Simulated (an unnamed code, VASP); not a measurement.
# One calculation of TiSi4Ni3, two programs

```
CELL_PARAMETERS angstrom
3.73274 0.00000 0.00000
0.00000 5.80025 0.00000
0.00000 0.00000 4.75681
ATOMIC_POSITIONS crystal
Ti 0.00000 0.50000 0.02567
Si 0.00000 0.73996 0.54802
Si 0.00000 0.26004 0.54802
Si 0.50000 0.20620 0.14052
Si 0.50000 0.79380 0.14052
Ni 0.50000 0.50000 0.49808
Ni 0.50000 0.00000 0.57369
Ni 0.00000 0.00000 0.93147
```

Alike in both runs: task relaxation of cell and atoms; functional PBE; k mesh 10 × 8 × 8; occupations gaussian, width 0.1 eV; no spin polarisation.

```csv
,VASP,unnamed code
version,VASP 6.6.1,unnamed code
potentials or method,"VASP PAW PBE potentials, release 64 (Ti_sv, Si, Ni)","scalar-relativistic, plane waves, PAW"
plane-wave cutoff (eV),600,420
valence electrons in the cell,58,82
```

The unnamed code gave:

| Quantity | Value |
| --- | --- |
| gap on the k mesh at the Fermi level, each at its own relaxed structure (eV) | none |
| relaxed volume (Å³/atom) | 12.87 |
| relaxed length of the cell vector where the two differ most in proportion (Å) | 4.755 |

Q: Estimate VASP's values.

A: gap on the k mesh at the Fermi level, each at its own relaxed structure (eV): none; relaxed volume (Å³/atom): 12.86; relaxed length of the cell vector where the two differ most in proportion (Å): 4.749.

A gap of «none» marks a metal or a gap that the smearing closes. VASP's potentials hold 58 valence electrons a cell and the unnamed code's 82, so a difference there can come from the potentials and not from the codes.

How long it took:

- unnamed code: 153 s of wall time on 4 threads of an Intel Xeon at 2.5 GHz (Skylake/Cascade Lake), started by `dft run input.yaml --threads 4 --pin off --max-ram 8192MiB --backend cpu --events-out ev --progress --plain --runs-dir out`.

Each time is that of a single run on a shared host, so it is rough. The unnamed code's time covers its whole relaxation, of 5 steps. The unnamed code was a development build.
